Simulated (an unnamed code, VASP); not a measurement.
**B2O: VASP beside the unnamed code**

```xyz
6
Lattice="2.4103 0.0000 0.0000 -1.2051 2.0874 0.0000 0.0000 0.0000 9.9304" Properties=species:S:1:pos:R:3 pbc="T T T"
B     0.0000    0.0000    4.0705
B     0.0000    0.0000    5.8599
B     1.2051    0.6958    0.2914
B     0.0000    1.3916    9.6390
O     1.2051    0.6958    3.5013
O     0.0000    1.3916    6.4292
```

Alike in both runs: task single point; functional PBE; dispersion D3(BJ); k mesh 21 × 21 × 6; occupations gaussian, width 0.15 eV; no spin polarisation.

```csv
,VASP,unnamed code
version,VASP 6.6.1,unnamed code
potentials or method,"VASP PAW PBE potentials, release 64 (B, O)","scalar-relativistic, plane waves, PAW"
plane-wave cutoff (eV),520,520
valence electrons in the cell,24,24
```

|  | VASP | unnamed code | unnamed code less VASP |
| --- | --- | --- | --- |
| gap on the k mesh at the Fermi level (eV) | none | none | - |
| pressure (GPa) | 25.1 | 24.7 | -0.45 |
| traceless stress, the component that is largest in VASP (GPa) | -22.27 | -21.61 | +0.664 |
| rms of the force components (eV/Å) | 0.779 | 0.775 | -0.0042 |

Atom by atom the forces differ by 0.007 eV/Å (rms over components). A gap of «none» marks a metal or a gap that the smearing closes.

Run times:

|  | VASP | unnamed code |
| --- | --- | --- |
| wall time | not given | 11 s |
| run on | 1 core | 2 threads |
| processor | virtual AMD Turin | Arm Neoverse V1 |
| launch command | `mpirun -np 1 vasp_std > vasp.out` | `dft run input.yaml --threads 2 --pin off --max-ram 4096MiB --backend cpu --events-out ev --progress --plain --runs-dir out` |

Each time is that of a single run on a shared host, so it is rough. A time includes anything else that the run computed. The unnamed code was a development build.
